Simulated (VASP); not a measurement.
# NaLi3S2 in VASP: a series of runs

Runs on NaLi3S2. Level: PBE+D3(BJ). Tasks: single point.

Program: VASP 6.6.1. These are calculated values, not measurements. Logs are shortened: lines on timing, memory, paths and dates and some standing lists are left out, and cuts for length are marked.

### Step 1. The cell of the first run

The cell holds a disordered packing, 24 atoms: a = 7.431 Å, b = 7.651 Å, c = 7.356 Å, α = 89.30°, β = 88.71°, γ = 88.82°.

### Step 2. Single point, PBE+D3(BJ)

The input, INCAR:

```
ALGO = Normal
EDIFF = 1E-6
ENCUT = 520
GGA = PE
ISIF = 2
ISMEAR = -1
ISYM = 0
IVDW = 12
LASPH = T
LCHARG = T
LELF = T
LREAL = Auto
LVHAR = T
LWAVE = F
NBANDS = 74
NELM = 80
PREC = Accurate
SIGMA = 0.112
```

The input, KPOINTS:

```
Automatic mesh
0
Gamma
  1 1 1
  0.25 0.25 0.25
```

The input, POSCAR:

```
NaLi3S2
1.0
    7.4298500000      0.0771240000      0.0832730000
    0.0771240000      7.6507920000      0.0452550000
    0.0832730000      0.0452550000      7.3555290000
Li S Na
12 8 4
Direct
    0.9969341784     -0.1487117279      0.4253219924
    0.2955550410      0.8277691446      0.5037468485
    0.5003793268     -0.1040304006     -0.0607291728
    0.7505542837      0.6720295656      0.3697674763
    1.0486277313      0.3721935124      0.8160532037
    0.2474700323      0.1503528218      0.6242836118
    0.3901100635      0.4966293776      0.6390030414
    0.2543964416      0.5064712910      0.2631405963
    0.4840960796      0.9882141325      0.2981724682
   -0.0987578189      0.4044690368      0.4624489433
    0.6914939015      0.1434916442      0.6381946851
    0.1182334211      0.0918832268      0.0584224701
    0.0578800678      0.6161912817      0.6371169792
    0.3023106074      0.8119345312      0.2194095886
    0.5324896573      0.8963989896      0.6402176448
    0.9916089861      0.1005780379      0.6718263344
    0.9744241002      0.4613145021      0.1280568664
    0.4358990493      0.2610718415      0.9133878165
    0.7661441642      0.9053676531      0.2143696890
    0.5244105887      0.3629186517      0.4123575440
    0.8129023565      0.8378976648      0.8384038895
    0.1329012265      0.7097127233      0.9394033885
    0.6044283217      0.5156699670      1.0592953676
    0.7148725031      0.2201681181      0.1489712995
```

Potentials or basis: VASP PAW PBE potentials, release 64 (Li_sv, S, Na_pv).

Started as:

```sh
cat potpaw_PBE.64/Li_sv/POTCAR potpaw_PBE.64/S/POTCAR potpaw_PBE.64/Na_pv/POTCAR > POTCAR
mpirun -np 1 vasp_std > vasp.out
```

OUTCAR:

```text
EDIFF = 1E-6
   ENCUT = 520
   GGA = PE
   ISIF = 2
   ISMEAR = -1
   ISYM = 0
   IVDW = 12
   LASPH = T
   LREAL = Auto
   NELM = 80
   PREC = Accurate
 IVDW          = 12

 ion  position               nearest neighbor table
   1  0.997  0.851  0.425-   2 2.31   4 2.36  19 2.37  13 2.41  16 2.65
   2  0.296  0.828  0.504-  14 2.10  15 2.12   1 2.31   9 2.38  13 2.59
   3  0.500  0.896  0.939-  15 2.21  21 2.46  14 2.59
   4  0.751  0.672  0.370-  19 2.11   1 2.36  10 2.41
   5  0.049  0.372  0.816-  13 2.27  16 2.39  17 2.45
   6  0.247  0.150  0.624-  16 1.97
   7  0.390  0.497  0.639-  20 2.18  13 2.62
   8  0.254  0.506  0.263-  17 2.36  14 2.39  20 2.53
   9  0.484  0.988  0.298-  14 2.03  19 2.25   2 2.38  15 2.63
  10  0.901  0.404  0.462-   4 2.41  13 2.41  17 2.54
  11  0.691  0.143  0.638-  15 2.25  16 2.27  20 2.66
  12  0.118  0.092  0.058-
  13  0.058  0.616  0.637-   5 2.27   1 2.41  10 2.41  22 2.42   2 2.59   7 2.62
  14  0.302  0.812  0.219-   9 2.03   2 2.10   8 2.39  22 2.58   3 2.59
  15  0.532  0.896  0.640-   2 2.12   3 2.21  11 2.25  21 2.60   9 2.63
  16  0.992  0.101  0.672-   6 1.97  11 2.27   5 2.39   1 2.65  21 2.70
  17  0.974  0.461  0.128-   8 2.36   5 2.45  10 2.54  22 2.62  24 2.70
  18  0.436  0.261  0.913-  23 2.59  24 2.74
  19  0.766  0.905  0.214-   4 2.11   9 2.25   1 2.37  24 2.47
  20  0.524  0.363  0.412-   7 2.18   8 2.53  24 2.61  11 2.66
  21  0.813  0.838  0.838-   3 2.46  15 2.60  22 2.67  16 2.70
  22  0.133  0.710  0.939-  13 2.42  14 2.58  17 2.62  21 2.67
  23  0.604  0.516  0.059-  24 2.48  18 2.59
  24  0.715  0.220  0.149-  19 2.47  23 2.48  20 2.61  17 2.70  18 2.74

IMPORTANT INFORMATION: All symmetrisations will be switched off!
NOSYMM: (Re-)initialisation of all symmetry stuff for point group C_1.

----------------------------------------------------------------------------------------

                                     Primitive cell

  volume of cell :     418.0080

  direct lattice vectors                    reciprocal lattice vectors
     7.429850000  0.077124000  0.083273000     0.134623202 -0.001348107 -0.001515794
     0.077124000  7.650792000  0.045255000    -0.001348107  0.130723679 -0.000789017
     0.083273000  0.045255000  7.355529000    -0.001515794 -0.000789017  0.135974167

  length of vectors
     7.430716892  7.651314551  7.356139563     0.134638484  0.130733011  0.135984905

  position of ions in fractional coordinates (direct lattice)
     0.996934178  0.851288272  0.425321992
     0.295555041  0.827769145  0.503746849
     0.500379327  0.895969599  0.939270827
     0.750554284  0.672029566  0.369767476
[... 101 lines left out ...]
   ISIF   =      2    stress and relaxation
   ISYM   =      0    0-nonsym 1-usesym 2-fastsym
   POTIM  = 0.5000    time-step for ionic-motion
   TEBEG  =    0.0;   TEEND  =   0.0 temperature during run
   PSTRESS=    0.0 pullay stress
   NELECT =     112.0000    total number of electrons
   NUPDOWN=      -1.0000    fix difference up-down
   EMIN   =  10.00;   EMAX   =-10.00  energy-range for DOS
   EFERMI =   0.00;   METHOD = LEGACY
   ISMEAR =    -1;   SIGMA  =   0.11  broadening in eV -4-tet -1-fermi 0-gaus
   EFERMI_NEDOS =   21; number of points for ismear=-14 and -15
   IALGO  =     38    algorithm
   IMIX   =      4    mixing-type and parameters
     AMIX     =   0.40;   BMIX     =  1.00
     AMIX_MAG =   1.60;   BMIX_MAG =  1.00
  volume/ion in A,a.u.               =      17.42       117.54
  Fermi-wavevector in a.u.,A,eV,Ry     =   1.055405  1.994427 15.155265  1.113881
  Thomas-Fermi vector in A             =   2.190602
   LORBIT       =      0    0 simple, 1 ext, 2 COOP (PROOUT), +10 PAW based schemes
   GGA     = PE    functional components
   LHFCALC =     F    Hartree Fock is set to
   AEXX    =    0.0000 exact exchange contribution
   IVDW    =    12    specifies the selected vdW correction
   LEPSILON=     F    determine dielectric tensor
   LRPA    =     F    only Hartree local field effects (RPA)
 non-spin polarized calculation
  energy-cutoff  :      520.00
  volume of cell :      418.01
 maximum number of plane-waves:     11255
 NGX is ok and might be reduce to    56

 number of electron     112.0000027 magnetization

 Free energy of the ion-electron system (eV)
  ---------------------------------------------------
  ext. energy  EPLUGINS =         0.00000000
  ---------------------------------------------------
  free energy    TOTEN  =       -84.09171274 eV

  energy without entropy =      -84.09167627  energy(sigma->0) =      -84.09169451

 E-fermi :   3.1417     XC(G=0):  -8.2965

 val. band max:        1.7957916800   @ k =   0.2500   0.2500   0.2500
 cond. band min:       4.4866919191   @ k =   0.2500   0.2500   0.2500
 fundamental gap:      2.6909002391
 Fermi energy:         3.1416878134

 k-point     1 :       0.2500    0.2500    0.2500
  band No.  band energies     occupation
      1     -44.5082      2.00000
      2     -43.8489      2.00000
      3     -43.8033      2.00000
      4     -43.7211      2.00000
      5     -43.5746      2.00000
      6     -43.2699      2.00000
[... 60 lines left out ...]
     67       7.1038      0.00000
     68       7.3129      0.00000
 [bands above 68 left out]

------------------------ aborting loop because EDIFF is reached ----------------------------------------

 Edisp (eV)   -6.08897

 E8    (eV) :    -2.4892

  FORCE on cell =-STRESS in cart. coord.  units (eV):
  Direction    XX          YY          ZZ          XY          YZ          ZX
  --------------------------------------------------------------------------------------
  -------------------------------------------------------------------------------------
  Total       5.16059     3.70189     0.39488     5.61591     2.23229     0.69884
  in kB      19.77997    14.18893     1.51354    21.52515     8.55612     2.67857
  external pressure =       11.83 kB  Pullay stress =        0.00 kB

 VOLUME and BASIS-vectors are now :
 -----------------------------------------------------------------------------
  energy-cutoff  :      520.00
  volume of cell :      418.01
      direct lattice vectors                 reciprocal lattice vectors
     7.429850000  0.077124000  0.083273000     0.134623202 -0.001348107 -0.001515794
     0.077124000  7.650792000  0.045255000    -0.001348107  0.130723679 -0.000789017
     0.083273000  0.045255000  7.355529000    -0.001515794 -0.000789017  0.135974167

 POSITION                                       TOTAL-FORCE (eV/Angst)
 -----------------------------------------------------------------------------------
      7.50814      6.60917      3.25001        -0.004458      0.571928     -0.201831
      2.30172      6.37868      3.76740        -0.493646     -0.794884      1.130270
      3.86506      6.93597      6.99105        -0.729290      0.951254      0.934473
      5.65913      5.21618      2.81275        -0.783261     -0.854757      0.565270
      0.45796      2.88826      6.02340         0.001678     -0.229374      0.540086
      1.90225      1.19766      4.61935         3.114455      0.579735      0.026112
[... 16 lines left out ...]
      4.53552      3.99458      0.50982        -0.084718      0.664766      0.050246
      5.34078      1.74634      1.16526         0.272682     -0.000095     -0.307441
 -----------------------------------------------------------------------------------
    total drift:                                0.005413     -0.001718      0.007466

  FREE ENERGIE OF THE ION-ELECTRON SYSTEM (eV)
  ---------------------------------------------------
  free  energy   TOTEN  =       -90.1806855190 eV

  energy  without entropy=      -90.1806490559  energy(sigma->0) =      -90.18066729
```

stdout:

```text
POSCAR found type information on POSCAR LiS Na
 POSCAR found :  3 types and      24 ions
 scaLAPACK will be used
 LDA part: xc-table for (Slater+PW92), standard interpolation
 POSCAR, INCAR and KPOINTS ok, starting setup
 FFT: planning ... GRIDC
 FFT: planning ... GRID_SOFT
 FFT: planning ... GRID
 WAVECAR not read
 entering main loop
```

Wall time 53 s (1 thread of Intel Xeon 6975P-C (Granite Rapids), shared host); peak memory 0.44 GiB.

Results:

```yaml
Free_energy: -90.1807 eV
Largest_force: 3.168 eV/Å
Dispersion_energy_per_atom: -0.254 eV
```

Forces in eV/Å, atoms in the order of the input:
```
Li  -0.004  0.572 -0.202
Li  -0.494 -0.795  1.130
Li  -0.729  0.951  0.934
Li  -0.783 -0.855  0.565
Li   0.002 -0.229  0.540
Li   3.114  0.580  0.026
Li  -0.021  0.109  0.732
Li   0.068 -0.288  0.173
Li   1.270  1.408  0.877
Li   0.220 -0.591 -0.100
Li  -0.793  0.604 -0.056
Li   0.319  0.326  0.102
S   -0.188 -0.162 -1.633
S   -1.398 -0.468 -1.901
S   -0.182 -1.015 -0.097
S   -1.592 -0.149  0.262
S   -0.414 -0.811  0.416
S   -0.756 -0.030 -0.440
S    0.804  0.046 -1.490
S    0.436  0.034 -0.177
Na   0.501 -0.171 -0.161
Na   0.433  0.268  0.757
Na  -0.085  0.665  0.050
Na   0.273  0.000 -0.307
```

Caveat: the k points lie up to 0.85 Å⁻¹ apart, too coarse for converged energies, forces and pressures; the cutoff is under 1.25 times the usual one of these potentials, so pressure, stress and relaxed cells hold a basis-set (Pulay) error; the atoms stand as in a frame of molecular dynamics.

### Step 3. Single point, PBE+D3(BJ)

The input, INCAR:

```
SYSTEM = NaLi3S2
PREC     = Accurate       ! precision mode
ENCUT    = 520            ! plane-wave cutoff, eV
EDIFF    = 1E-7           ! SCF threshold, eV
ISMEAR   = -1             ! smearing method
SIGMA    = 0.112          ! smearing width, eV
LREAL    = Auto         
LASPH    = .True.         ! aspherical terms in the spheres
NELM     = 60             ! most SCF steps
ALGO     = Normal         ! electronic algorithm
ISIF     = 2              ! what is computed and relaxed
LWAVE    = .False.        ! write WAVECAR
LCHARG   = .False.        ! write CHGCAR
GGA      = PE             ! functional
IVDW     = 12             ! dispersion correction
NBANDS   = 74             ! bands
ISYM     = 0
```

KPOINTS is that of step 2.

The input, POSCAR:

```
NaLi3S2
1.0
    7.4298500000      0.0771240000      0.0832730000
    0.0771240000      7.6507920000      0.0452550000
    0.0832730000      0.0452550000      7.3555290000
Li S Na
12 8 4
Direct
    0.9437011626     -0.2984140740      0.4106949890
    0.2343197723      0.9044142599      0.5340169582
    0.3816969406      0.0340115380     -0.0515787840
    0.5536420578      0.6932691764      0.3590463267
    1.1838522652      0.3974984211      0.9466763409
    0.3639854096      0.2628031802      0.5824885858
    0.3910131564      0.5976239377      0.6742251564
    0.2417764518      0.5510803657      0.3221297078
    0.5612048067      1.0510568128      0.3274021782
   -0.0285871168      0.3818637280      0.4380907603
    0.7822251385      0.2478546505      0.6835110165
   -0.0114476273      0.0125817687      0.3570520747
    0.1032826877      0.5603187475      0.6175723209
    0.2959073018      0.8857544856      0.2307615254
    0.4932910550      0.8454415641      0.7126033649
    1.0468703823      0.1092008246      0.6417936874
    0.9704678978      0.4170673283      0.1365651396
    0.4775803099      0.3580492502      0.8396808627
    0.7780357091      0.8605511544      0.2022292876
    0.5265614411      0.3336555751      0.3616853480
    0.8263657322      0.8930913755      0.8398855060
    0.1805454302      0.7634579090      0.8991702912
    0.6002274576      0.6380033116      1.0721561181
    0.7258806587      0.2313345325      0.0551936775
```

Potentials or basis: VASP PAW PBE potentials, release 64 (Li_sv, S, Na_pv).

Started as:

```sh
cat potpaw_PBE.64/Li_sv/POTCAR potpaw_PBE.64/S/POTCAR potpaw_PBE.64/Na_pv/POTCAR > POTCAR
mpirun -np 1 vasp_std > vasp.out
```

It took 47 s on 1 thread of Intel Xeon 6975P-C (Granite Rapids), shared host; peak memory 0.44 GiB.

It converged, with:

| Item | Value |
| --- | --- |
| Free energy | -90.1715 eV |
| Largest force | 2.344 eV/Å |
| Dispersion energy per atom | -0.254 eV |

Forces in eV/Å, atoms in the order of the input:
```
Li  -0.345  0.014 -0.624
Li   0.686 -0.479  0.290
Li   0.207  0.622 -0.111
Li  -0.062  0.401  1.232
Li   0.519 -0.585 -0.942
Li  -1.119 -0.462  0.834
Li   0.420 -1.348 -0.202
Li   0.027 -0.386 -0.469
Li  -0.391 -0.657  0.290
Li  -0.215 -1.008 -0.239
Li  -1.065  0.605 -0.196
Li   0.186  0.606 -0.841
S   -0.368  0.707  0.404
S   -0.091 -0.746 -0.211
S    0.716  1.182 -0.117
S   -0.304  0.053  0.357
S    0.663  1.093  1.034
S    0.590 -0.497  0.892
S    0.628  1.196  0.530
S    0.747  1.867 -0.834
Na  -0.147 -0.320 -0.394
Na  -0.352 -0.062  0.652
Na  -0.511 -1.501 -1.725
Na  -0.419 -0.296  0.390
```

Levels at points of the mesh, in eV from the Fermi level:
```csv
k point,band 52,band 53,band 54,band 55,band 56,band 57,band 58,band 59,band 60,band 61
"(0.25, 0.25, 0.25)",-2.23,-2.19,-2.04,-1.75,-1.66,1.62,1.93,2.17,2.40,2.60
```

Caveat: the k points lie up to 0.85 Å⁻¹ apart, too coarse for converged energies, forces and pressures; the cutoff is under 1.25 times the usual one of these potentials, so pressure, stress and relaxed cells hold a basis-set (Pulay) error; the atoms stand as in a frame of molecular dynamics.

### Step 4. Single point, PBE+D3(BJ)

The input, INCAR:

```
PREC = Accurate
ENCUT = 520
EDIFF = 1E-7
ISMEAR = -1
SIGMA = 0.112
LREAL = Auto
LASPH = T
NELM = 60
ALGO = Normal
ISIF = 2
LWAVE = F
LCHARG = T
GGA = PE
IVDW = 12
LELF = T
LVHAR = T
ISYM = 0
NBANDS = 74
```

KPOINTS is that of step 3.

The input, POSCAR:

```
NaLi3S2
1.0
    7.4298500000      0.0771240000      0.0832730000
    0.0771240000      7.6507920000      0.0452550000
    0.0832730000      0.0452550000      7.3555290000
Li S Na
12 8 4
Direct
    0.8638680934     -0.4061223954      0.2446582946
    0.1608058174      0.8344015280      0.5569213820
    0.4308058287      0.0489839477      0.0447140835
    0.6155986241      0.7993327664      0.4215630788
    0.9597361901      0.3139674171      0.8483019091
    0.2889297889      0.3144272715      0.6042188867
    0.4058918623      0.5696131842      0.6879240531
    0.3143912648      0.5719683544      0.3408016294
    0.4757808429      1.1235181623      0.4542947880
   -0.0199824212      0.3384966571      0.4257343462
    0.7499599182      0.2833934844      0.6540158588
    0.0475402327     -0.0066954806      0.2285324667
    0.0881829824      0.5654384938      0.5883034136
    0.3123394268      0.8548527381      0.2478984446
    0.4792285749      0.8788037824      0.7102867698
    0.9958225248      0.1261569265      0.6138278619
    1.0924310094      0.3296510757      0.1433772653
    0.5221866548      0.3090722773      0.8421648375
    0.7380519414      0.9215965746      0.2028456890
    0.5665304796      0.4179889822      0.3560521909
    0.8071445997      0.9037737083      0.8177686973
    0.1823615682      0.6694314069      0.9427266328
    0.5613230629      0.6597877390      1.0326320854
    0.7669664643      0.2417517741      0.1428116081
```

Started as:

```sh
cat potpaw_PBE.64/Li_sv/POTCAR potpaw_PBE.64/S/POTCAR potpaw_PBE.64/Na_pv/POTCAR > POTCAR
mpirun -np 1 vasp_std > vasp.out
```

Wall time 55 s (1 thread of Intel Xeon 6975P-C (Granite Rapids), shared host); peak memory 0.41 GiB.

It converged, with:

```
Free energy                : -90.3534 eV
Largest force              : 2.237 eV/Å
Dispersion energy per atom : -0.253 eV
```

Forces in eV/Å, atoms in the order of the input:
```
Li   0.301  0.183  0.396
Li   0.619  1.336 -0.275
Li   0.149  0.336 -0.709
Li  -1.116 -0.783  1.286
Li   1.166  0.448  0.412
Li  -0.600 -0.337  0.565
Li   0.867  0.291 -0.402
Li  -0.871 -0.142 -0.260
Li   0.397 -0.833 -0.248
Li   0.187  0.342 -0.282
Li  -1.224  0.317 -1.097
Li  -0.258  0.584  0.259
S   -0.312 -0.482  0.889
S   -0.532 -0.212 -0.057
S   -0.565 -0.718 -0.033
S    0.852 -1.391  0.350
S   -0.069  0.912 -0.657
S   -0.144  0.693  0.600
S    1.632 -0.571 -1.420
S    0.604  0.271  0.917
Na   0.071  0.136 -0.019
Na  -0.187 -0.048  0.304
Na  -0.139 -0.285 -0.086
Na  -0.829 -0.045 -0.434
```

Levels at points of the mesh, in eV from the Fermi level:
```
           k point  band 54  band 55  band 56  band 57  band 58  band 59
(0.25, 0.25, 0.25)    -1.56    -1.51    -1.36     1.32     2.23     2.52
```

Caveat: the k points lie up to 0.85 Å⁻¹ apart, too coarse for converged energies, forces and pressures; the cutoff is under 1.25 times the usual one of these potentials, so pressure, stress and relaxed cells hold a basis-set (Pulay) error; the atoms stand as in a frame of molecular dynamics.

(Continued in part 2 of 2.)
